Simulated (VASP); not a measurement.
# Al12Cl in VASP: single point with PBE+D3(BJ)

Aim: the single point of Al12Cl with PBE+D3(BJ).

All numbers are computed with VASP 6.6.1; they aren't measurements. Logs are shortened: lines on timing, memory, paths and dates and some standing lists are left out, and cuts for length are marked.

## Step 1: The cell of the first run

The cell holds a slab with vacuum, 13 atoms: a = 5.631 Å, b = 5.631 Å, c = 21.150 Å, α = 90.00°, β = 90.00°, γ = 90.00°.

## Step 2: Single point, PBE+D3(BJ)

Contents of INCAR:

```
SYSTEM = Al12Cl
  PREC = Accurate
  ENCUT = 520
  EDIFF = 1E-7
  ISMEAR = 0
  SIGMA = 0.1
  LREAL = .False.
  LASPH = .True.
  NELM = 80
  ALGO = Normal
  ISIF = 2
  LWAVE = .False.
  LCHARG = .True.
  LDIPOL = .True.
  IDIPOL = 3
  DIPOL = 0.5 0.5 0.306
  GGA = PE
  IVDW = 12
  LELF = .True.
  LVHAR = .True.
  LVACPOTAV = .True.
  NBANDS = 34
```

Contents of KPOINTS:

```
regular mesh
0
Gamma
  5 5 1
  0 0 0
```

Contents of POSCAR:

```
Al12Cl
1.0
    5.6314608525      0.0000000000      0.0000000000
    0.0000000000      5.6314608525      0.0000000000
    0.0000000000      0.0000000000     21.1495692393
Al Cl
12 1
Direct
    0.2500000000      0.2500000000      0.1891291475
    0.2500000000      0.7500000000      0.1891291475
    0.7500000000      0.2500000000      0.1891291475
    0.7500000000      0.7500000000      0.1891291475
    0.0000000000      0.0000000000      0.2871045368
    0.0000000000      0.5000000000      0.2871045368
    0.5000000000      0.0000000000      0.2871045368
    0.5000000000      0.5000000000      0.2871045368
    0.2500000000      0.2500000000      0.3853302707
    0.2500000000      0.7500000000      0.3853302707
    0.7500000000      0.2500000000      0.3853302707
    0.7500000000      0.7500000000      0.3853302707
    0.2500000000      0.2500000000      0.5271771313
```

Potentials or basis: VASP PAW PBE potentials, release 64 (Al, Cl).

Started as:

```bash
cat potpaw_PBE.64/Al/POTCAR potpaw_PBE.64/Cl/POTCAR > POTCAR
mpirun -np 1 vasp_std > vasp.out
```

OUTCAR:

```text
SYSTEM = Al12Cl
   PREC = Accurate
   ENCUT = 520
   EDIFF = 1E-7
   ISMEAR = 0
   LREAL = .False.
   LASPH = .True.
   NELM = 80
   ISIF = 2
   GGA = PE
   IVDW = 12
 IVDW          = 12

 ion  position               nearest neighbor table
   1  0.250  0.250  0.189-   2 2.82   3 2.82   2 2.82   3 2.82   7 2.87   8 2.87   5 2.87   6 2.87

   2  0.250  0.750  0.189-   1 2.82   4 2.82   1 2.82   4 2.82   7 2.87   8 2.87   5 2.87   6 2.87

   3  0.750  0.250  0.189-   1 2.82   4 2.82   4 2.82   1 2.82   7 2.87   8 2.87   5 2.87   6 2.87
[... 15 lines left out ...]
  11  0.750  0.250  0.385-   9 2.82  12 2.82  12 2.82   9 2.82   5 2.88   6 2.88   7 2.88   8 2.88

  12  0.750  0.750  0.385-  10 2.82  11 2.82  11 2.82  10 2.82   5 2.88   6 2.88   7 2.88   8 2.88

  13  0.250  0.250  0.527-   9 3.00

  LATTYP: Found a simple tetragonal cell.
 ALAT       =     5.6314608525
 C/A-ratio  =     3.7556097420

  Lattice vectors:

 A1 = (   5.6314608525,   0.0000000000,   0.0000000000)
 A2 = (   0.0000000000,   5.6314608525,   0.0000000000)
 A3 = (   0.0000000000,   0.0000000000,  21.1495692393)

Analysis of symmetry for initial positions (statically):
=====================================================================
 Subroutine PRICEL returns:
 Original cell was already a primitive cell.

 Routine SETGRP: Setting up the symmetry group for a
 simple tetragonal supercell.

 Subroutine GETGRP returns: Found  8 space group operations
 (whereof  2 operations were pure point group operations)
 out of a pool of 16 trial point group operations.

The static configuration has the point symmetry C_1h.
 The point group associated with its full space group is C_4v.

Analysis of symmetry for dynamics (positions and initial velocities):
=====================================================================
 Subroutine PRICEL returns:
 Original cell was already a primitive cell.

 Routine SETGRP: Setting up the symmetry group for a
 simple tetragonal supercell.

 Subroutine GETGRP returns: Found  8 space group operations
 (whereof  2 operations were pure point group operations)
 out of a pool of 16 trial point group operations.

The dynamic configuration has the point symmetry C_1h.
 The point group associated with its full space group is C_4v.

 Subroutine INISYM returns: Found  8 space group operations
 (whereof  2 operations are pure point group operations),
 and found     1 'primitive' translations

----------------------------------------------------------------------------------------

                                     Primitive cell

  volume of cell :     670.7237

  direct lattice vectors                    reciprocal lattice vectors
     5.631460853  0.000000000  0.000000000     0.177573817  0.000000000  0.000000000
     0.000000000  5.631460853  0.000000000     0.000000000  0.177573817  0.000000000
     0.000000000  0.000000000 21.149569239     0.000000000  0.000000000  0.047282287

  length of vectors
     5.631460853  5.631460853 21.149569239     0.177573817  0.177573817  0.047282287

  position of ions in fractional coordinates (direct lattice)
     0.250000000  0.250000000  0.189129147
     0.250000000  0.750000000  0.189129147
     0.750000000  0.250000000  0.189129147
     0.750000000  0.750000000  0.189129147
     0.000000000  0.000000000  0.287104537
     0.000000000  0.500000000  0.287104537
     0.500000000  0.000000000  0.287104537
     0.500000000  0.500000000  0.287104537
     0.250000000  0.250000000  0.385330271
     0.250000000  0.750000000  0.385330271
     0.750000000  0.250000000  0.385330271
     0.750000000  0.750000000  0.385330271
     0.250000000  0.250000000  0.527177131

  ion indices of the primitive-cell ions
   primitive index   ion index
                 1           1
                 2           2
                 3           3
                 4           4
                 5           5
                 6           6
                 7           7
                 8           8
                 9           9
                10          10
                11          11
                12          12
                13          13

----------------------------------------------------------------------------------------

 KPOINTS: regular mesh

Automatic generation of k-mesh.
 Grid dimensions read from file:
 generate k-points for:    5    5    1

 Generating k-lattice:

  Cartesian coordinates                     Fractional coordinates (reciprocal lattice)
     0.035514763  0.000000000  0.000000000     0.200000000  0.000000000  0.000000000
     0.000000000  0.035514763  0.000000000     0.000000000  0.200000000  0.000000000
     0.000000000  0.000000000  0.047282287     0.000000000  0.000000000  1.000000000

  Length of vectors
     0.035514763  0.035514763  0.047282287

  Shift w.r.t. Gamma in fractional coordinates (k-lattice)
     0.000000000  0.000000000  0.000000000

 Subroutine IBZKPT returns following result:
 ===========================================

 Found      6 irreducible k-points:

 Following reciprocal coordinates:
            Coordinates               Weight
  0.000000  0.000000  0.000000      1.000000
  0.200000  0.000000  0.000000      4.000000
  0.400000  0.000000  0.000000      4.000000
  0.200000  0.200000  0.000000      4.000000
  0.400000  0.200000  0.000000      8.000000
  0.400000  0.400000  0.000000      4.000000
   k-points           NKPTS =      6   k-points in BZ     NKDIM =      6   number of bands    NBANDS=     34
   number of dos      NEDOS =    301   number of ions     NIONS =     13
   total plane-waves  NPLWV = 282240
   dimension x,y,z NGX =    42 NGY =   42 NGZ =  160
   dimension x,y,z NGXF=    84 NGYF=   84 NGZF=  320
   ions per type =              12   1
   NGX,Y,Z   is equivalent  to a cutoff of  12.40, 12.40, 12.58 a.u.
   NGXF,Y,Z  is equivalent  to a cutoff of  24.80, 24.80, 25.15 a.u.
 SYSTEM =  Al12Cl
   PREC   = accura    normal or accurate (medium, high low for compatibility)
   ISTART =      0    job   : 0-new  1-cont  2-samecut
   ICHARG =      2    charge: 1-file 2-atom 10-const
   ISPIN  =      1    spin polarized calculation?
   LNONCOLLINEAR =      F non collinear calculations
   LSORBIT =      F    spin-orbit coupling
   LASPH  =      T    aspherical Exc in radial PAW
   ENCUT  =  520.0 eV  38.22 Ry    6.18 a.u.  10.47 10.47 39.32*2*pi/ulx,y,z
   NELM   =     80;   NELMIN=  2; NELMDL= -5     # of ELM steps
   EDIFF  = 0.1E-06   stopping-criterion for ELM
   LREAL  =      F    real-space projection
   EDIFFG = 0.1E-05   stopping-criterion for IOM
   NSW    =      0    number of steps for IOM
   IBRION =     -1    ionic relax: 0-MD 1-quasi-New 2-CG
   NFREE  =      0    steps in history (QN), initial steepest desc. (CG)
   ISIF   =      2    stress and relaxation
   ISYM   =      2    0-nonsym 1-usesym 2-fastsym
   POTIM  = 0.5000    time-step for ionic-motion
   TEBEG  =    0.0;   TEEND  =   0.0 temperature during run
   PSTRESS=    0.0 pullay stress
   NELECT =      43.0000    total number of electrons
   NUPDOWN=      -1.0000    fix difference up-down
   EMIN   =  10.00;   EMAX   =-10.00  energy-range for DOS
   EFERMI =   0.00;   METHOD = LEGACY
   ISMEAR =     0;   SIGMA  =   0.10  broadening in eV -4-tet -1-fermi 0-gaus
   EFERMI_NEDOS =   21; number of points for ismear=-14 and -15
   IALGO  =     38    algorithm
   IMIX   =      4    mixing-type and parameters
     AMIX     =   0.40;   BMIX     =  1.00
     AMIX_MAG =   1.60;   BMIX_MAG =  1.00
  volume/ion in A,a.u.               =      51.59       348.17
  Fermi-wavevector in a.u.,A,eV,Ry     =   0.655214  1.238175  5.841052  0.429305
  Thomas-Fermi vector in A             =   1.726018
   LORBIT       =      0    0 simple, 1 ext, 2 COOP (PROOUT), +10 PAW based schemes
   GGA     = PE    functional components
   LHFCALC =     F    Hartree Fock is set to
   AEXX    =    0.0000 exact exchange contribution
   IVDW    =    12    specifies the selected vdW correction
   LEPSILON=     F    determine dielectric tensor
   LRPA    =     F    only Hartree local field effects (RPA)
 non-spin polarized calculation
 Gauss-broadening in eV      SIGMA  =   0.10
  energy-cutoff  :      520.00
  volume of cell :      670.72
 maximum number of plane-waves:     18155
 NGX is ok and might be reduce to    42

 dipolmoment           0.000000      0.000000     -0.009077 electrons x Angstroem

 number of electron      43.0000000 magnetization

 dipolmoment           0.000000      0.000000      0.514977 electrons x Angstroem

 Free energy of the ion-electron system (eV)
  ---------------------------------------------------
  ext. energy  EPLUGINS =         0.00000000
  ---------------------------------------------------
  free energy    TOTEN  =       -43.71027702 eV

  energy without entropy =      -43.69242463  energy(sigma->0) =      -43.70135083

 E-fermi :  -1.3852     XC(G=0):  -4.3279

 val. band max:       -1.4413627576   @ k =   0.4000   0.0000   0.0000
 cond. band min:      -1.3582480068   @ k =   0.0000   0.0000   0.0000
 fundamental gap:      0.0831147507
 Fermi energy:        -1.3852044624

 k-point     1 :       0.0000    0.0000    0.0000
  band No.  band energies     occupation
      1     -14.0912      2.00000
      2     -11.6950      2.00000
      3      -9.5441      2.00000
      4      -7.1904      2.00000
      5      -7.1780      2.00000
      6      -7.0617      2.00000
[... 205 lines left out ...]
     32       1.7140      0.00000
     33       1.7981      0.00000
 [bands above 33 left out]

------------------------ aborting loop because EDIFF is reached ----------------------------------------

 Edisp (eV)   -2.73273

 E8    (eV) :    -1.2686

  FORCE on cell =-STRESS in cart. coord.  units (eV):
  Direction    XX          YY          ZZ          XY          YZ          ZX
  --------------------------------------------------------------------------------------
  -------------------------------------------------------------------------------------
  Total      -6.29338    -6.29338    -6.97045     0.00000    -0.00000    -0.00000
  in kB     -15.03318   -15.03318   -16.65052     0.00000    -0.00000    -0.00000
  external pressure =      -15.57 kB  Pullay stress =        0.00 kB

 VOLUME and BASIS-vectors are now :
 -----------------------------------------------------------------------------
  energy-cutoff  :      520.00
  volume of cell :      670.72
      direct lattice vectors                 reciprocal lattice vectors
     5.631460853  0.000000000  0.000000000     0.177573817  0.000000000  0.000000000
     0.000000000  5.631460853  0.000000000     0.000000000  0.177573817  0.000000000
     0.000000000  0.000000000 21.149569239     0.000000000  0.000000000  0.047282287

 POSITION                                       TOTAL-FORCE (eV/Angst)
 -----------------------------------------------------------------------------------
      1.40787      1.40787      4.00000        -0.000000     -0.000000      0.133796
      1.40787      4.22360      4.00000        -0.000000     -0.000000      0.063426
      4.22360      1.40787      4.00000        -0.000000     -0.000000      0.063426
      4.22360      4.22360      4.00000        -0.000000     -0.000000     -0.096734
      0.00000      0.00000      6.07214        -0.019362     -0.019362      0.029695
      0.00000      2.81573      6.07214        -0.019362      0.019362      0.029695
      2.81573      0.00000      6.07214         0.019362     -0.019362      0.029695
      2.81573      2.81573      6.07214         0.019362      0.019362      0.029695
      1.40787      1.40787      8.14957        -0.000000     -0.000000      1.367450
      1.40787      4.22360      8.14957        -0.000000     -0.000000      0.127873
      4.22360      1.40787      8.14957        -0.000000     -0.000000      0.127873
      4.22360      4.22360      8.14957        -0.000000     -0.000000      0.107260
      1.40787      1.40787     11.14957        -0.000000     -0.000000     -2.013148
 -----------------------------------------------------------------------------------
    total drift:                               -0.000000     -0.000000     -0.000129

  FREE ENERGIE OF THE ION-ELECTRON SYSTEM (eV)
  ---------------------------------------------------
  free  energy   TOTEN  =       -46.4430104158 eV

  energy  without entropy=      -46.4251580283  energy(sigma->0) =      -46.43408422

 vacuum level on the upper side and lower side of the slab         5.965         3.027
```

It took 2.8 min on 1 thread of Intel Xeon 6975P-C (Granite Rapids), shared host; peak memory 0.61 GiB.

Results:

```yaml
Free_energy: -46.4430 eV
Largest_force: 2.013 eV/Å
Band_gap_on_the_k_mesh: zero (an odd number of electrons rules out a gap without spin polarisation)
Dispersion_energy_per_atom: -0.210 eV
```

Forces on the atoms (eV/Å):
```
Al   0.000  0.000  0.134
Al   0.000  0.000  0.063
Al   0.000  0.000  0.063
Al   0.000  0.000 -0.097
Al  -0.019 -0.019  0.030
Al  -0.019  0.019  0.030
Al   0.019 -0.019  0.030
Al   0.019  0.019  0.030
Al   0.000  0.000  1.367
Al   0.000  0.000  0.128
Al   0.000  0.000  0.128
Al   0.000  0.000  0.107
Cl   0.000  0.000 -2.013
```

Levels at points of the mesh, in eV from the Fermi level:
| k point | band 18 | band 19 | band 20 | band 21 | band 22 | band 23 | band 24 | band 25 | band 26 | band 27 |
| --- | --- | --- | --- | --- | --- | --- | --- | --- | --- | --- |
| (0.00, 0.00, 0.00) | -0.79 | -0.73 | -0.65 | -0.26 | -0.26 | 0.03 | 0.03 | 0.11 | 0.11 | 1.57 |

The gap in the log of VASP goes by the Fermi energy; the results here count the filled bands.